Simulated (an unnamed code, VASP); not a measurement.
## Two plane-wave programs on LaTlCl4

INCAR

```
SYSTEM = LaTlCl4
ALGO = Normal
EDIFF = 1E-6
ENCUT = 520
GGA = PE
ISIF = 2
ISMEAR = 0
LASPH = .TRUE.
LCHARG = .FALSE.
LREAL = .FALSE.
LWAVE = .FALSE.
NBANDS = 64
NELM = 60
PREC = Accurate
SIGMA = 0.1
```

File KPOINTS:

```
k-points
0
G
  4 2 2
  0 0 0
```

The input POSCAR:

```
LaTlCl4
1.0
   -2.5311305813      4.3918148257      0.0144067918
    7.6111099618      4.3985608174     -0.0788244021
    2.4631667403      1.4559875916     -8.6019684679
La Tl Cl
2 2 8
Direct
    0.2500000000      0.2500000000      1.0000000000
    0.7500000000      0.7500000000      0.0000000000
    0.7500000000      0.2500000000      0.5000000000
    0.2500000000      0.7500000000      0.5000000000
    0.2503653329      0.1418116108      0.3236846922
    0.7503653329      0.6418116108      0.3236846922
    0.2496346671      0.3581883892      0.6763153078
    0.7496346671      0.8581883892      0.6763153078
    0.7499922347      0.3897453149      0.0808142569
    0.2499922347      0.8897453149      0.0808142569
    0.7500077653      0.1102546851      0.9191857431
    0.2500077653      0.6102546851      0.9191857431
```

Input for the unnamed code:

```yaml
crystal:
  lattice:
    - [-2.5311305813, 4.3918148257, 0.0144067918]
    - [7.6111099618, 4.3985608174, -0.0788244021]
    - [2.4631667403, 1.4559875916, -8.6019684679]
  atoms:
    - { symbol: La, position: [0.25, 0.25, 1.0] }
    - { symbol: La, position: [0.75, 0.75, 0.0] }
    - { symbol: Tl, position: [0.75, 0.25, 0.5] }
    - { symbol: Tl, position: [0.25, 0.75, 0.5] }
    - { symbol: Cl, position: [0.2503653329, 0.1418116108, 0.3236846922] }
    - { symbol: Cl, position: [0.7503653329, 0.6418116108, 0.3236846922] }
    - { symbol: Cl, position: [0.2496346671, 0.3581883892, 0.6763153078] }
    - { symbol: Cl, position: [0.7496346671, 0.8581883892, 0.6763153078] }
    - { symbol: Cl, position: [0.7499922347, 0.3897453149, 0.0808142569] }
    - { symbol: Cl, position: [0.2499922347, 0.8897453149, 0.0808142569] }
    - { symbol: Cl, position: [0.7500077653, 0.1102546851, 0.9191857431] }
    - { symbol: Cl, position: [0.2500077653, 0.6102546851, 0.9191857431] }
basis:
  ecutwfc: 420
kpoints:
  mp_grid: { grid: [4, 2, 2] }
hamiltonian:
  xc: pbe
scf:
  occupations: { method: gaussian, width: 0.1 }
  lower_state_search: "off"
output:
  forces: true
  stress: true
  eigenvalues: true
```

Alike in both runs: task single point; functional PBE; k mesh 4 × 2 × 2; occupations gaussian, width 0.1 eV; no spin polarisation.

|  | VASP | unnamed code |
| --- | --- | --- |
| version | VASP 6.6.1 | unnamed code |
| potentials or method | VASP PAW PBE potentials, release 64 (La, Tl_d, Cl) | scalar-relativistic, plane waves, PAW |
| plane-wave cutoff (eV) | 520 | 420 |
| valence electrons in the cell | 104 | 104 |

```tsv
	VASP	unnamed code	unnamed code less VASP
gap on the k mesh at the Fermi level (eV)	3.52	3.45	-0.067
least direct gap on the mesh (eV)	3.53	3.47	-0.067
pressure (GPa)	-0.1	0.0	+0.10
rms of the force components (eV/Å)	0.006	0.003	-0.0033
```

Atom by atom the forces differ by 0.004 eV/Å (rms over components).

Spin-orbit coupling is off throughout.

How long it took:

|  | unnamed code | VASP |
| --- | --- | --- |
| wall time | 25 s | not given |
| run on | 1 thread | 1 core |
| processor | Intel Xeon at 2.7 GHz | Intel Xeon Platinum 8488C (Sapphire Rapids) |
| launch command | `dft run input.yaml --threads 1 --pin off --max-ram 2560MiB --backend cpu --events-out ev --progress --plain --runs-dir out` | `mpirun -np 1 vasp_std > vasp.out` |

Each run was timed once on a host shared with other jobs, which can slow it. A run may also have computed things that aren't shown. The unnamed code was a development build.
